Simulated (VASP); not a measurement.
# NiO (Fm-3m) in VASP: single point with PBE0

Aim: the single point of NiO with PBE0.

All numbers are computed with VASP 6.6.1; they aren't measurements. Logs are shortened: lines on timing, memory, paths and dates and some standing lists are left out, and cuts for length are marked.

### Step 1. The cell of the first run

The structure is cubic, space group Fm-3m (No. 225). Conventional cell: a = 4.227 Å, b = 4.227 Å, c = 4.227 Å, α = 90.00°, β = 90.00°, γ = 90.00°. Within 2.8 Å of Ni (site symmetry m-3m) lie 6 O at 2.11 Å. O (site symmetry m-3m) has 6 Ni at 2.11 Å within 2.8 Å.

### Step 2. Single point, PBE0, collinear spin, ferromagnetic start

Input file POSCAR:

```
NiO
1.0
    0.0000000000      2.1135920000      2.1135920000
    2.1135920000      0.0000000000      2.1135920000
    2.1135920000      2.1135920000      0.0000000000
Ni O
1 1
Direct
    0.0000000000      0.0000000000      0.0000000000
    0.5000000000      0.5000000000      0.5000000000
```

Input file INCAR.step1:

```
PREC = Accurate
ENCUT = 520
EDIFF = 1E-5
ISMEAR = 0
SIGMA = 0.1922
LREAL = F
LASPH = T
NELM = 150
ALGO = Normal
ISIF = 2
LWAVE = T
LCHARG = F
ISPIN = 2
MAGMOM = 1.73 0.23
LORBIT = 11
LMAXMIX = 4
GGA = PE
NBANDS = 19
KPAR = 2
```

Input file INCAR.step2:

```
PREC = Accurate
ENCUT = 520
EDIFF = 1E-7
ISMEAR = 0
SIGMA = 0.1922
LREAL = F
LASPH = T
NELM = 150
ALGO = Normal
ISIF = 2
LWAVE = F
LCHARG = F
ISPIN = 2
MAGMOM = 1.73 0.23
LORBIT = 11
LMAXMIX = 4
GGA = PE
LHFCALC = T
AEXX = 0.25
PRECFOCK = Normal
ISTART = 1
NBANDS = 19
KPAR = 2
```

Input file KPOINTS:

```
Automatic mesh
0
Gamma
  7 7 7
```

Potentials or basis: VASP PAW PBE potentials, release 64 (Ni, O).

Command:

```bash
$ cat potpaw_PBE.64/Ni/POTCAR potpaw_PBE.64/O/POTCAR > POTCAR
$ cp INCAR.step1 INCAR
$ mpirun -np 2 vasp_std > vasp.out
$ cp INCAR.step2 INCAR
$ mpirun -np 2 vasp_std > vasp.out
```

OUTCAR:

```text
PREC = Accurate
   ENCUT = 520
   EDIFF = 1E-7
   ISMEAR = 0
   LREAL = F
   LASPH = T
   NELM = 150
   ISIF = 2
   ISPIN = 2
   LORBIT = 11
   GGA = PE
   LHFCALC = T
   AEXX = 0.25
   PRECFOCK = Normal
   ISTART = 1

 ion  position               nearest neighbor table
   1  0.000  0.000  0.000-   2 2.11   2 2.11   2 2.11   2 2.11   2 2.11   2 2.11
   2  0.500  0.500  0.500-   1 2.11   1 2.11   1 2.11   1 2.11   1 2.11   1 2.11

  LATTYP: Found a face centered cubic cell.
 ALAT       =     4.2271840000

  Lattice vectors:

 A1 = (   0.0000000000,   2.1135920000,   2.1135920000)
 A2 = (   2.1135920000,   0.0000000000,   2.1135920000)
 A3 = (   2.1135920000,   2.1135920000,   0.0000000000)

Analysis of symmetry for initial positions (statically):
=====================================================================
 Subroutine PRICEL returns:
 Original cell was already a primitive cell.

 Routine SETGRP: Setting up the symmetry group for a
 face centered cubic supercell.

 Subroutine GETGRP returns: Found 48 space group operations
 (whereof 48 operations were pure point group operations)
 out of a pool of 48 trial point group operations.

The static configuration has the point symmetry O_h .

Analysis of symmetry for dynamics (positions and initial velocities):
=====================================================================
 Subroutine PRICEL returns:
 Original cell was already a primitive cell.

 Routine SETGRP: Setting up the symmetry group for a
 face centered cubic supercell.

 Subroutine GETGRP returns: Found 48 space group operations
 (whereof 48 operations were pure point group operations)
 out of a pool of 48 trial point group operations.

The dynamic configuration has the point symmetry O_h .

Analysis of structural, dynamic, and magnetic symmetry:
=====================================================================
 Subroutine PRICEL returns:
 Original cell was already a primitive cell.

 Routine SETGRP: Setting up the symmetry group for a
 face centered cubic supercell.

 Subroutine GETGRP returns: Found 48 space group operations
 (whereof 48 operations were pure point group operations)
 out of a pool of 48 trial point group operations.

The overall configuration has the point symmetry O_h .

 Subroutine INISYM returns: Found 48 space group operations
 (whereof 48 operations are pure point group operations),
 and found     1 'primitive' translations

----------------------------------------------------------------------------------------

                                     Primitive cell

  volume of cell :      18.8840

  direct lattice vectors                    reciprocal lattice vectors
     0.000000000  2.113592000  2.113592000    -0.236564105  0.236564105  0.236564105
     2.113592000  0.000000000  2.113592000     0.236564105 -0.236564105  0.236564105
     2.113592000  2.113592000  0.000000000     0.236564105  0.236564105 -0.236564105

  length of vectors
     2.989070472  2.989070472  2.989070472     0.409741049  0.409741049  0.409741049

  position of ions in fractional coordinates (direct lattice)
     0.000000000  0.000000000  0.000000000
     0.500000000  0.500000000  0.500000000

  ion indices of the primitive-cell ions
   primitive index   ion index
                 1           1
                 2           2

----------------------------------------------------------------------------------------

 KPOINTS: Automatic mesh

Automatic generation of k-mesh.
 Grid dimensions read from file:
 generate k-points for:    7    7    7

 Generating k-lattice:

  Cartesian coordinates                     Fractional coordinates (reciprocal lattice)
    -0.033794872  0.033794872  0.033794872     0.142857143  0.000000000  0.000000000
     0.033794872 -0.033794872  0.033794872     0.000000000  0.142857143  0.000000000
     0.033794872  0.033794872 -0.033794872     0.000000000  0.000000000  0.142857143

  Length of vectors
     0.058534436  0.058534436  0.058534436

  Shift w.r.t. Gamma in fractional coordinates (k-lattice)
     0.000000000  0.000000000  0.000000000

 Subroutine IBZKPT returns following result:
 ===========================================

 Found     20 irreducible k-points:

 Following reciprocal coordinates:
            Coordinates               Weight
  0.000000  0.000000  0.000000      1.000000
  0.142857  0.000000  0.000000      8.000000
  0.285714  0.000000  0.000000      8.000000
  0.428571  0.000000  0.000000      8.000000
  0.142857  0.142857  0.000000      6.000000
  0.285714  0.142857  0.000000     24.000000
[... 12 lines left out ...]
 -0.428571  0.428571  0.142857     24.000000
 -0.285714  0.428571  0.142857     24.000000
   k-points           NKPTS =     20   k-points in BZ     NKDIM =    343   number of bands    NBANDS=     19
   number of dos      NEDOS =    301   number of ions     NIONS =      2
   total plane-waves  NPLWV =  13824
   dimension x,y,z NGX =    24 NGY =   24 NGZ =   24
   dimension x,y,z NGXF=    48 NGYF=   48 NGZF=   48
   ions per type =               1   1
   NGX,Y,Z   is equivalent  to a cutoff of  13.35, 13.35, 13.35 a.u.
   NGXF,Y,Z  is equivalent  to a cutoff of  26.70, 26.70, 26.70 a.u.
 SYSTEM =  unknown system
   PREC   = accura    normal or accurate (medium, high low for compatibility)
   ISTART =      1    job   : 0-new  1-cont  2-samecut
   ICHARG =      0    charge: 1-file 2-atom 10-const
   ISPIN  =      2    spin polarized calculation?
   LNONCOLLINEAR =      F non collinear calculations
   LSORBIT =      F    spin-orbit coupling
   LASPH  =      T    aspherical Exc in radial PAW
   ENCUT  =  520.0 eV  38.22 Ry    6.18 a.u.   5.56  5.56  5.56*2*pi/ulx,y,z
   NELM   =    150;   NELMIN=  2; NELMDL=  0     # of ELM steps
   EDIFF  = 0.1E-06   stopping-criterion for ELM
   LREAL  =      F    real-space projection
   EDIFFG = 0.1E-05   stopping-criterion for IOM
   NSW    =      0    number of steps for IOM
   IBRION =     -1    ionic relax: 0-MD 1-quasi-New 2-CG
   NFREE  =      0    steps in history (QN), initial steepest desc. (CG)
   ISIF   =      2    stress and relaxation
   ISYM   =      3    0-nonsym 1-usesym 2-fastsym
   POTIM  = 0.5000    time-step for ionic-motion
   TEBEG  =    0.0;   TEEND  =   0.0 temperature during run
   PSTRESS=    0.0 pullay stress
   NELECT =      16.0000    total number of electrons
   NUPDOWN=      -1.0000    fix difference up-down
   EMIN   =  10.00;   EMAX   =-10.00  energy-range for DOS
   EFERMI =   0.00;   METHOD = LEGACY
   ISMEAR =     0;   SIGMA  =   0.19  broadening in eV -4-tet -1-fermi 0-gaus
   EFERMI_NEDOS =   21; number of points for ismear=-14 and -15
   IALGO  =     38    algorithm
   IMIX   =      1    mixing-type and parameters
     AMIX     =   0.40;   BMIX     =  1.00
     AMIX_MAG =   1.60;   BMIX_MAG =  1.00
  volume/ion in A,a.u.               =       9.44        63.72
  Fermi-wavevector in a.u.,A,eV,Ry     =   1.549115  2.927403 32.650682  2.399757
  Thomas-Fermi vector in A             =   2.653968
   LORBIT       =     11    0 simple, 1 ext, 2 COOP (PROOUT), +10 PAW based schemes
   GGA     = PE    functional components
   LHFCALC =     T    Hartree Fock is set to
   PRECFOCK=normal    Normal, Fast or Accurate (Low or Medium for compatibility)
   ENCUT4O =  -1.0   cutoff for four orbital integrals eV
   NKREDX  =     1    reduce k-point grid by
   NKREDY  =     1    reduce k-point grid by
   NKREDZ  =     1    reduce k-point grid by
   AEXX    =    0.2500 exact exchange contribution
   HFSCREEN=    0.0000 screening length (either q_TF or 0.3 A-1)
   HFSCREENC=   0.0000 screening length for correlation (either q_TF or 0.3 A-1)
   ENCUTFOCK=  -1.0 apply spherical cutoff to Coloumb kernel
   IVDW    =     0    specifies the selected vdW correction
   LEPSILON=     F    determine dielectric tensor
   LRPA    =     F    only Hartree local field effects (RPA)
 spin polarized calculation
 Gauss-broadening in eV      SIGMA  =   0.19
  energy-cutoff  :      520.00
  volume of cell :       18.88
 maximum number of plane-waves:       531
 NGX is ok and might be reduce to    24

 number of electron      16.0000016 magnetization       1.9995035

 Free energy of the ion-electron system (eV)
  ---------------------------------------------------
  ext. energy  EPLUGINS =         0.00000000
  ---------------------------------------------------
  free energy    TOTEN  =       -17.42203803 eV

  energy without entropy =      -17.42203803  energy(sigma->0) =      -17.42203803

 E-fermi :   6.1946     XC(G=0):  -9.7626

 val. band max:        5.3520740726   @ k =   0.4286   0.0000   0.0000
 cond. band min:       9.2738864343   @ k =   0.0000   0.0000   0.0000
 fundamental gap:      3.9218123617
 Fermi energy:         6.1945561906

 spin component 1

 k-point     1 :       0.0000    0.0000    0.0000
  band No.  band energies     occupation
      1     -15.5039      1.00000
      2       0.4521      1.00000
      3       0.4522      1.00000
      4       1.3813      1.00000
      5       1.3814      1.00000
      6       1.3814      1.00000
[... 11 lines left out ...]
     18      34.1648      0.00000
     19      34.1648      0.00000

 k-point     2 :       0.1429    0.0000    0.0000
  band No.  band energies     occupation
      1     -15.2758      1.00000
      2       0.0236      1.00000
      3       0.0237      1.00000
      4       0.7898      1.00000
      5       1.4357      1.00000
      6       1.4358      1.00000
[... 11 lines left out ...]
     18      37.0085      0.00000
     19      37.0085      0.00000

 k-point     3 :       0.2857    0.0000    0.0000
  band No.  band energies     occupation
      1     -14.7140      1.00000
      2      -0.9997      1.00000
      3      -0.7032      1.00000
      4      -0.7031      1.00000
      5       1.6724      1.00000
      6       1.6725      1.00000
[... 345 lines left out ...]
  band No.  band energies     occupation
      1     -14.0605      1.00000
      2      -1.0993      1.00000
      3      -0.5332      1.00000
      4       0.1047      1.00000
      5       1.3056      1.00000
      6       1.9806      1.00000
[... 11 lines left out ...]
     18      40.9156      0.00000
     19      42.7383      0.00000

 k-point    20 :      -0.2857    0.4286    0.1429
  band No.  band energies     occupation
      1     -13.9864      1.00000
      2      -1.0874      1.00000
      3      -0.6004      1.00000
      4      -0.5650      1.00000
      5       1.2538      1.00000
      6       2.1390      1.00000
[... 11 lines left out ...]
     18      40.0941      0.00000
     19      43.5251      0.00000
 Fermi energy:         6.1945561906

 spin component 2

 k-point     1 :       0.0000    0.0000    0.0000
  band No.  band energies     occupation
      1     -14.9804      1.00000
      2       2.5529      1.00000
      3       2.5533      1.00000
      4       2.5534      1.00000
      5       4.0577      1.00000
      6       4.0577      1.00000
[... 11 lines left out ...]
     18      35.4331      0.00000
     19      35.4334      0.00000

 k-point     2 :       0.1429    0.0000    0.0000
  band No.  band energies     occupation
      1     -14.7412      1.00000
      2       1.7064      1.00000
      3       2.4714      1.00000
      4       2.4717      1.00000
      5       3.5945      1.00000
      6       3.7538      1.00000
[... 11 lines left out ...]
     18      38.0564      0.00000
     19      38.0566      0.00000

 k-point     3 :       0.2857    0.0000    0.0000
  band No.  band energies     occupation
      1     -14.1493      1.00000
      2      -0.3617      1.00000
      3       2.0343      1.00000
      4       2.0345      1.00000
      5       3.6027      1.00000
      6       3.6029      1.00000
[... 346 lines left out ...]
      1     -13.3947      1.00000
      2      -0.3769      1.00000
      3       0.8797      1.00000
      4       1.8014      1.00000
      5       3.0987      1.00000
      6       3.6363      1.00000
[... 11 lines left out ...]
     18      41.0305      0.00000
     19      43.1542      0.00000

 k-point    20 :      -0.2857    0.4286    0.1429
  band No.  band energies     occupation
      1     -13.3194      1.00000
      2      -0.0141      1.00000
      3       0.0339      1.00000
      4       1.6293      1.00000
      5       3.3941      1.00000
      6       3.5010      1.00000
[... 11 lines left out ...]
     18      40.8345      0.00000
     19      44.0035      0.00000

------------------------ aborting loop because EDIFF is reached ----------------------------------------

  FORCE on cell =-STRESS in cart. coord.  units (eV):
  Direction    XX          YY          ZZ          XY          YZ          ZX
  --------------------------------------------------------------------------------------
  -------------------------------------------------------------------------------------
  Total       -0.5701580     -0.5701580     -0.5701580     -0.0000000      0.0000000     -0.0000000
  in kB      -48.3740388    -48.3740388    -48.3740388     -0.0000000      0.0000000     -0.0000000
  external PRESSURE =     -48.3740388 kB  Pullay stress =       0.0000000 kB

 VOLUME and BASIS-vectors are now :
 -----------------------------------------------------------------------------
  energy-cutoff  :      520.00
  volume of cell :       18.88
      direct lattice vectors                 reciprocal lattice vectors
     0.000000000  2.113592000  2.113592000    -0.236564105  0.236564105  0.236564105
     2.113592000  0.000000000  2.113592000     0.236564105 -0.236564105  0.236564105
     2.113592000  2.113592000  0.000000000     0.236564105  0.236564105 -0.236564105

 POSITION                                       TOTAL-FORCE (eV/Angst)
 -----------------------------------------------------------------------------------
      0.00000      0.00000      0.00000        -0.000000     -0.000000     -0.000000
      2.11359      2.11359      2.11359         0.000000      0.000000      0.000000
 -----------------------------------------------------------------------------------
    total drift:                               -0.000000      0.000000      0.000000

  FREE ENERGIE OF THE ION-ELECTRON SYSTEM (eV)
  ---------------------------------------------------
  free  energy   TOTEN  =       -17.4220380311 eV

  energy  without entropy=      -17.4220380311  energy(sigma->0) =      -17.42203803

 total charge

# of ion       s       p       d       tot
------------------------------------------
    1        0.319   0.398   8.114   8.831
    2        1.550   3.496   0.000   5.046
--------------------------------------------------
tot          1.869   3.894   8.114  13.877

 magnetization (x)

# of ion       s       p       d       tot
------------------------------------------
    1        0.006   0.006   1.735   1.747
    2        0.026   0.199   0.000   0.225
--------------------------------------------------
tot          0.032   0.205   1.735   1.972
```

Wall time 62 min (2 MPI ranks of Intel Xeon Platinum 8488C (Sapphire Rapids), shared host); peak memory 0.16 GiB.

What came out:

```yaml
Free_energy: -17.4220 eV
Pressure: -4.8 GPa
Band_gap_on_the_k_mesh: 3.92 eV (least direct gap 4.92 eV)
Net_moment: 2.00 μB per cell
Site_moments: Ni +1.75; O +0.23 μB
Valence_electrons_inside_the_program's_atomic_spheres: Ni 8.83; O 5.05
```

Levels at points of the mesh, in eV from the valence-band top:
Spin up:
| k point | band 6 | band 7 | band 8 | band 9 | band 10 | band 11 | band 12 | band 13 |
| --- | --- | --- | --- | --- | --- | --- | --- | --- |
| (0.00, 0.00, 0.00) | -3.97 | -2.04 | -2.04 | -2.04 | 4.30 | 20.84 | 21.78 | 21.78 |
Spin down:
```csv
k point,band 4,band 5,band 6,band 7,band 8,band 9,band 10,band 11
"(0.00, 0.00, 0.00)",-2.80,-1.29,-1.29,-1.29,3.92,3.92,4.75,20.73
```

Caveat: the cell stands under tension; the PAW data sets were made with another functional, which shifts forces and pressure a little; an odd mesh through Γ misses points on the zone boundary, where band edges can lie; a cell with one magnetic atom can't hold antiferromagnetic order, which such compounds often take.
